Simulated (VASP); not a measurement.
# Mg15HO16 (a cell with a defect) in VASP: notebook, part 3 of 4

VASP 6.6.1. Earlier steps stand in the parts before.

### Step 4. Single point, LDA

INCAR

```
SYSTEM = Mg15HO16
ALGO = Normal ; EDIFF = 1E-6
ENCUT = 520 ; GGA_COMPAT = .FALSE.
ISIF = 2 ; ISMEAR = -1
LASPH = .TRUE. ; LCHARG = .FALSE.
LREAL = Auto ; LWAVE = .FALSE.
NBANDS = 86 ; NELECT = 126.0
NELM = 120 ; PREC = Accurate
SIGMA = 0.01
```

KPOINTS

```
Automatic mesh
0
Gamma
  1 1 1
  0.25 0.25 0.25
```

POSCAR

```
Mg15HO16
1.0
   -4.2543812303      4.2543812303      4.2543812303
    4.2543812303     -4.2543812303      4.2543812303
    4.2543812303      4.2543812303     -4.2543812303
Mg O H
15 16 1
Direct
    0.0010597617     -0.0045209864     -0.0057457816
    0.0045001266      0.2547854146      0.7613036599
    0.0011274037      0.5071927300      0.5058667057
    0.0045244995      0.7435860326      0.2501262643
    0.2491582621     -0.0005337319      0.7501389745
    0.2568905185      0.2514305746      0.5058961143
    0.2522822697      0.7450160182      0.0075807358
    0.4947271889     -0.0124847884      0.4926055173
    0.4932952908      0.2548134938      0.2501337831
    0.4947945995      0.5025985729      0.0076056597
    0.4932563796      0.7435473348      0.7388259238
    0.7496214970     -0.0001548718      0.2500826131
    0.7453070253      0.2513672752     -0.0057126731
    0.7491819066      0.4994663443      0.7501117034
    0.7372363092      0.7450519983      0.4925863945
    0.0003670122      0.0029096275      0.4978607901
    0.0094410696      0.2597342042      0.2501667891
   -0.0126176858      0.4980095362     -0.0102434876
   -0.0007600824      0.7495014658      0.7501195590
    0.2489114743     -0.0006579144      0.2501044048
    0.2477742539      0.2376792917     -0.0101983279
    0.2488652321      0.4992010993      0.7499518495
    0.2477674230      0.7584600959      0.5105270251
    0.5048074374      0.0029263954      0.0023505626
    0.4992085684      0.2494904513      0.7501414865
    0.5081354567      0.4980589833      0.5104911330
    0.5115395698      0.7618400203      0.2501227149
    0.7490459867     -0.0006889385      0.7502091662
    0.7525855278      0.2506350930      0.4978543446
    0.7490850942      0.4992676012      0.2501301974
    0.7525959583      0.7550976196      0.0022979392
    0.1255080257      0.3755815861      0.2498771979
```

Potentials or basis: VASP PAW LDA potentials, release 64 (Mg, O, H).

Run with:

```bash
$ cat potpaw_LDA.64/Mg/POTCAR potpaw_LDA.64/O/POTCAR potpaw_LDA.64/H/POTCAR > POTCAR
$ mpirun -np 1 vasp_std > vasp.out
```

OUTCAR:

```text
SYSTEM = Mg15HO16
   EDIFF = 1E-6
   ENCUT = 520
   ISIF = 2
   ISMEAR = -1
   LASPH = .TRUE.
   LREAL = Auto
   NELECT = 126.0
   NELM = 120
   PREC = Accurate

 ion  position               nearest neighbor table
   1  0.001  0.995  0.994-  19 2.08  21 2.10  31 2.12  20 2.13  28 2.13  17 2.18   5 2.96   9 2.96
                             2 2.96  14 2.98  15 3.02   7 3.02  12 3.05   4 3.06  11 3.06  13 3.08
   2  0.005  0.255  0.761-  18 2.08  21 2.08  28 2.13  22 2.13  16 2.18  29 2.18   7 2.95  10 2.95
                            13 2.96   1 2.96   5 3.01  14 3.01   6 3.06   3 3.06  15 3.07   8 3.07
   3  0.001  0.507  0.506-  19 2.08  23 2.10  29 2.12  22 2.13  30 2.13  17 2.18   5 2.96  11 2.96
                             4 2.96  14 2.99   7 3.02  15 3.02  12 3.05   9 3.06   2 3.06   6 3.08
   4  0.005  0.744  0.250-  23 2.08  18 2.08  30 2.13  20 2.13  16 2.18  31 2.18   8 2.95   7 2.95
                             3 2.96  13 2.96   5 3.01  14 3.01   1 3.06   6 3.06  10 3.07  15 3.07
   5  0.249  0.999  0.750-  23 2.04  21 2.04  19 2.13  25 2.13  24 2.15  16 2.15   1 2.96   3 2.96
                            13 2.99   6 2.99   2 3.01   9 3.01   4 3.01  11 3.01   8 3.03  10 3.03
   6  0.257  0.251  0.506-  25 2.08  26 2.10  16 2.12  22 2.13  20 2.13  17 2.18  14 2.96  11 2.96
                             9 2.96   5 2.99  10 3.02   8 3.02  12 3.05   2 3.06   4 3.06   3 3.08
   7  0.252  0.745  0.008-  27 2.07  18 2.11  22 2.13  20 2.13  19 2.19  24 2.19  10 2.92   8 2.92
                             2 2.95   4 2.95  12 2.99   1 3.02   3 3.02  14 3.03  11 3.07   9 3.07
   8  0.495  0.988  0.493-  27 2.07  23 2.11  28 2.13  20 2.13  25 2.19  29 2.19  15 2.92   7 2.92
                            11 2.95   4 2.95  12 2.99  13 3.02   6 3.02   5 3.03   9 3.07   2 3.07
   9  0.493  0.255  0.250-  21 2.08  26 2.08  20 2.13  30 2.13  24 2.18  29 2.18  15 2.95  10 2.95
[... 14 lines left out ...]
  17  0.009  0.260  0.250-  32 0.99   3 2.18   6 2.18  13 2.18   1 2.18  12 2.21
  18  0.987  0.498  0.990-  14 2.04   2 2.08   4 2.08  13 2.10   7 2.11
  19  0.999  0.750  0.750-   1 2.08   3 2.08   5 2.13  14 2.13   7 2.19  15 2.19
  20  0.249  0.999  0.250-   1 2.13   6 2.13   9 2.13   4 2.13   8 2.13   7 2.13
  21  0.248  0.238  0.990-   5 2.04   9 2.08   2 2.08   1 2.10  10 2.11
  22  0.249  0.499  0.750-   3 2.13   6 2.13  11 2.13   7 2.13   2 2.13  10 2.13
  23  0.248  0.758  0.511-   5 2.04  11 2.08   4 2.08   3 2.10   8 2.11
  24  0.505  0.003  0.002-  12 2.11  13 2.12   5 2.15   9 2.18  11 2.18   7 2.19
  25  0.499  0.249  0.750-  13 2.08   6 2.08  14 2.13   5 2.13  10 2.19   8 2.19
  26  0.508  0.498  0.510-  14 2.04  11 2.08   9 2.08   6 2.10  15 2.11
  27  0.512  0.762  0.250-  12 2.03  15 2.07   7 2.07   8 2.07  10 2.07
  28  0.749  0.999  0.750-  13 2.13   1 2.13   2 2.13  15 2.13   8 2.13  11 2.13
  29  0.753  0.251  0.498-  12 2.11   3 2.12  14 2.15   9 2.18   2 2.18   8 2.19
  30  0.749  0.499  0.250-   3 2.13   4 2.13  13 2.13  15 2.13  10 2.13   9 2.13
  31  0.753  0.755  0.002-  12 2.11   1 2.12  14 2.15  11 2.18   4 2.18  10 2.19
  32  0.126  0.376  0.250-  17 0.99

  LATTYP: Found a body centered cubic cell.
 ALAT       =     8.5087624606

  Lattice vectors:

 A1 = (  -4.2543812303,   4.2543812303,   4.2543812303)
 A2 = (   4.2543812303,  -4.2543812303,   4.2543812303)
 A3 = (   4.2543812303,   4.2543812303,  -4.2543812303)

Analysis of symmetry for initial positions (statically):
=====================================================================
 Subroutine PRICEL returns:
 Original cell was already a primitive cell.

 Routine SETGRP: Setting up the symmetry group for a
 body centered cubic supercell.

 Subroutine GETGRP returns: Found  1 space group operations
 (whereof  1 operations were pure point group operations)
 out of a pool of 48 trial point group operations.

The static configuration has the point symmetry C_1 .

Analysis of symmetry for dynamics (positions and initial velocities):
[... 137 lines left out ...]
 SYSTEM =  Mg15HO16
   PREC   = accura    normal or accurate (medium, high low for compatibility)
   ISTART =      0    job   : 0-new  1-cont  2-samecut
   ICHARG =      2    charge: 1-file 2-atom 10-const
   ISPIN  =      1    spin polarized calculation?
   LNONCOLLINEAR =      F non collinear calculations
   LSORBIT =      F    spin-orbit coupling
   LASPH  =      T    aspherical Exc in radial PAW
   ENCUT  =  520.0 eV  38.22 Ry    6.18 a.u.  13.70 13.70 13.70*2*pi/ulx,y,z
   NELM   =    120;   NELMIN=  2; NELMDL= -5     # of ELM steps
   EDIFF  = 0.1E-05   stopping-criterion for ELM
   LREAL  =      T    real-space projection
   EDIFFG = 0.1E-04   stopping-criterion for IOM
   NSW    =      0    number of steps for IOM
   IBRION =     -1    ionic relax: 0-MD 1-quasi-New 2-CG
   NFREE  =      0    steps in history (QN), initial steepest desc. (CG)
   ISIF   =      2    stress and relaxation
   ISYM   =      2    0-nonsym 1-usesym 2-fastsym
   POTIM  = 0.5000    time-step for ionic-motion
   TEBEG  =    0.0;   TEEND  =   0.0 temperature during run
   PSTRESS=    0.0 pullay stress
   NELECT =     126.0000    total number of electrons
   NUPDOWN=      -1.0000    fix difference up-down
   EMIN   =  10.00;   EMAX   =-10.00  energy-range for DOS
   EFERMI =   0.00;   METHOD = LEGACY
   ISMEAR =    -1;   SIGMA  =   0.01  broadening in eV -4-tet -1-fermi 0-gaus
   EFERMI_NEDOS =   21; number of points for ismear=-14 and -15
   IALGO  =     38    algorithm
   IMIX   =      4    mixing-type and parameters
     AMIX     =   0.40;   BMIX     =  1.00
     AMIX_MAG =   1.60;   BMIX_MAG =  1.00
  volume/ion in A,a.u.               =       9.63        64.96
  Fermi-wavevector in a.u.,A,eV,Ry     =   1.215277  2.296541 20.094420  1.476898
  Thomas-Fermi vector in A             =   2.350669
   LORBIT       =      0    0 simple, 1 ext, 2 COOP (PROOUT), +10 PAW based schemes
   GGA     = CA    functional components
   LHFCALC =     F    Hartree Fock is set to
   AEXX    =    0.0000 exact exchange contribution
   IVDW    =     0    specifies the selected vdW correction
   LEPSILON=     F    determine dielectric tensor
   LRPA    =     F    only Hartree local field effects (RPA)
 non-spin polarized calculation
  energy-cutoff  :      520.00
  volume of cell :      308.01
 maximum number of plane-waves:      8280
 NGX is ok and might be reduce to    54

 number of electron     126.0000024 magnetization

 Free energy of the ion-electron system (eV)
  ---------------------------------------------------
  ext. energy  EPLUGINS =         0.00000000
  ---------------------------------------------------
  free energy    TOTEN  =      -211.50204836 eV

  energy without entropy =     -211.47816162  energy(sigma->0) =     -211.49010499

 E-fermi :   2.0783     XC(G=0): -11.2576

 val. band max:        2.0690312938   @ k =   0.2500   0.2500   0.2500
 cond. band min:       2.0875349281   @ k =   0.2500   0.2500   0.2500
 fundamental gap:      0.0185036343
 Fermi energy:         2.0782856758

 k-point     1 :       0.2500    0.2500    0.2500
  band No.  band energies     occupation
      1     -16.1751      2.00000
      2     -14.0273      2.00000
      3     -14.0269      2.00000
      4     -13.9165      2.00000
      5     -13.6745      2.00000
      6     -13.2860      2.00000
[... 67 lines left out ...]
     74      11.8064      0.00000
     75      11.8796      0.00000
 [bands above 75 left out]

------------------------ aborting loop because EDIFF is reached ----------------------------------------

  FORCE on cell =-STRESS in cart. coord.  units (eV):
  Direction    XX          YY          ZZ          XY          YZ          ZX
  --------------------------------------------------------------------------------------
  -------------------------------------------------------------------------------------
  Total      -26.9139575    -26.9168902    -28.8174222     -0.0057741      0.0000736      0.0045964
  in kB     -139.9970682   -140.0123231   -149.8982311     -0.0300351      0.0003826      0.0239091
  external PRESSURE =    -143.3025408 kB  Pullay stress =       0.0000000 kB

 VOLUME and BASIS-vectors are now :
 -----------------------------------------------------------------------------
  energy-cutoff  :      520.00
  volume of cell :      308.01
      direct lattice vectors                 reciprocal lattice vectors
    -4.254381230  4.254381230  4.254381230     0.000000000  0.117525904  0.117525904
     4.254381230 -4.254381230  4.254381230     0.117525904  0.000000000  0.117525904
     4.254381230  4.254381230 -4.254381230     0.117525904  0.117525904  0.000000000

 POSITION                                       TOTAL-FORCE (eV/Angst)
 -----------------------------------------------------------------------------------
      8.46058     -0.00070      0.00972        -0.025415     -0.000113     -0.001362
      4.30369      2.17407     -2.13578         0.004894      0.005571      0.001050
      4.30514     -0.00085      0.01044         0.029263     -0.000612     -0.003861
      4.20838     -2.08012      2.11861        -0.004812      0.004741      0.001817
      6.38347     -0.00072      2.12075         0.000563     -0.000450     -0.002319
      2.12905      2.17550      0.01032        -0.001246      0.030306     -0.004616
[... 24 lines left out ...]
      0.02042     -0.00087      6.40453        -0.001251     -0.000646      0.008670
      2.12698     -0.00084      1.06875         0.001591     -0.000377      0.507774
 -----------------------------------------------------------------------------------
    total drift:                               -0.006707      0.001111      0.029886

  FREE ENERGIE OF THE ION-ELECTRON SYSTEM (eV)
  ---------------------------------------------------
  free  energy   TOTEN  =      -211.5020483628 eV

  energy  without entropy=     -211.4781616177  energy(sigma->0) =     -211.49010499
```

It took 78 s on 1 thread of Intel Xeon 8481C, shared host; peak memory 0.34 GiB.

What came out:

```
Free energy   : -211.5020 eV
Largest force : 0.578 eV/Å
```

Forces in eV/Å, atoms in the order of the input:
```
Mg  -0.025  0.000 -0.001
Mg   0.005  0.006  0.001
Mg   0.029 -0.001 -0.004
Mg  -0.005  0.005  0.002
Mg   0.001  0.000 -0.002
Mg  -0.001  0.030 -0.005
Mg   0.003  0.026 -0.009
Mg  -0.026 -0.001 -0.007
Mg   0.004 -0.005  0.002
Mg   0.025  0.001 -0.011
Mg  -0.003 -0.004  0.002
Mg   0.003 -0.002 -0.028
Mg   0.002 -0.028 -0.004
Mg   0.000  0.000 -0.005
Mg  -0.001 -0.025 -0.008
O    0.001  0.003  0.010
O   -0.001 -0.002 -0.578
O   -0.001 -0.148 -0.024
O   -0.002 -0.001  0.001
O   -0.008  0.009  0.003
O   -0.147 -0.003 -0.025
O    0.006  0.012  0.007
O    0.144  0.000 -0.025
O   -0.002  0.000  0.010
O   -0.001 -0.002  0.004
O   -0.001  0.148 -0.026
O   -0.001 -0.001  0.185
O   -0.007 -0.007  0.005
O    0.004  0.000  0.011
O    0.005 -0.007  0.003
O   -0.001 -0.001  0.009
H    0.002  0.000  0.508
```

Levels at points of the mesh, in eV from the Fermi level:
```tsv
k point	band 59	band 60	band 61	band 62	band 63	band 64	band 65	band 66	band 67	band 68
(0.25, 0.25, 0.25)	-0.20	-0.17	-0.10	-0.10	-0.01	0.01	6.70	7.08	7.08	7.14
```

Caveat: the k points lie up to 1.04 Å⁻¹ apart, too coarse for converged energies, forces and pressures; the cell carries a net charge on a neutralising background, which shifts energy and pressure; the cell is charged against a uniform background, so pressure and absolute levels hang on convention.

### Step 5. Single point, PBE

INCAR

```
SYSTEM = Mg15HO16
PREC     = Accurate       ! precision mode
ENCUT    = 520            ! plane-wave cutoff, eV
EDIFF    = 1E-6           ! SCF threshold, eV
ISMEAR   = -1             ! smearing method
SIGMA    = 0.01           ! smearing width, eV
LREAL    = Auto         
LASPH    = .True.         ! aspherical terms in the spheres
NELM     = 120            ! most SCF steps
ALGO     = Normal         ! electronic algorithm
ISIF     = 2              ! what is computed and relaxed
LWAVE    = .False.        ! write WAVECAR
LCHARG   = .False.        ! write CHGCAR
GGA      = PE             ! functional
NELECT   = 126.0        
NBANDS   = 86             ! bands
GGA_COMPAT= .False.
```

KPOINTS is that of step 4.

POSCAR is that of step 4.

Potentials or basis: VASP PAW PBE potentials, release 64 (Mg, O, H).

Run with:

```bash
$ cat potpaw_PBE.64/Mg/POTCAR potpaw_PBE.64/O/POTCAR potpaw_PBE.64/H/POTCAR > POTCAR
$ mpirun -np 1 vasp_std > vasp.out
```

It took 4.2 min on 1 thread of Intel Xeon 8481C, shared host; peak memory 0.42 GiB.

It converged, with:

```yaml
Free_energy: -188.9865 eV
Largest_force: 0.093 eV/Å
```

Forces on the atoms (eV/Å):
```
Mg  -0.011  0.000 -0.002
Mg  -0.005 -0.005 -0.003
Mg   0.017 -0.001 -0.005
Mg   0.006 -0.006 -0.002
Mg  -0.001  0.000  0.001
Mg  -0.001  0.017 -0.005
Mg   0.004  0.001  0.002
Mg  -0.002 -0.001  0.005
Mg  -0.006  0.006 -0.002
Mg   0.001  0.001  0.000
Mg   0.008  0.006 -0.002
Mg   0.003 -0.002 -0.011
Mg   0.002 -0.015 -0.005
Mg  -0.002  0.001 -0.001
Mg   0.000 -0.001  0.003
O    0.000  0.000 -0.003
O   -0.003 -0.002 -0.076
O   -0.001  0.002 -0.002
O   -0.002 -0.001  0.005
O   -0.001  0.002  0.003
O    0.003 -0.004 -0.003
O   -0.001  0.005  0.007
O   -0.004  0.000 -0.003
O   -0.004  0.005 -0.002
O   -0.001 -0.003  0.008
O   -0.001 -0.003 -0.004
O   -0.001 -0.001  0.006
O    0.000  0.001  0.005
O   -0.001  0.000 -0.001
O   -0.002  0.000  0.003
O    0.004  0.000 -0.004
H    0.003  0.000  0.093
```

Levels at points of the mesh, in eV from the Fermi level:
```tsv
k point	band 60	band 61	band 62	band 63	band 64	band 65	band 66	band 67
(0.25, 0.25, 0.25)	-0.18	-0.10	-0.10	-0.01	0.01	6.81	7.19	7.19
```

Caveat: the k points lie up to 1.04 Å⁻¹ apart, too coarse for converged energies, forces and pressures; the cell carries a net charge on a neutralising background, which shifts energy and pressure; the cell is charged against a uniform background, so pressure and absolute levels hang on convention.

[end of part 3 of 4]
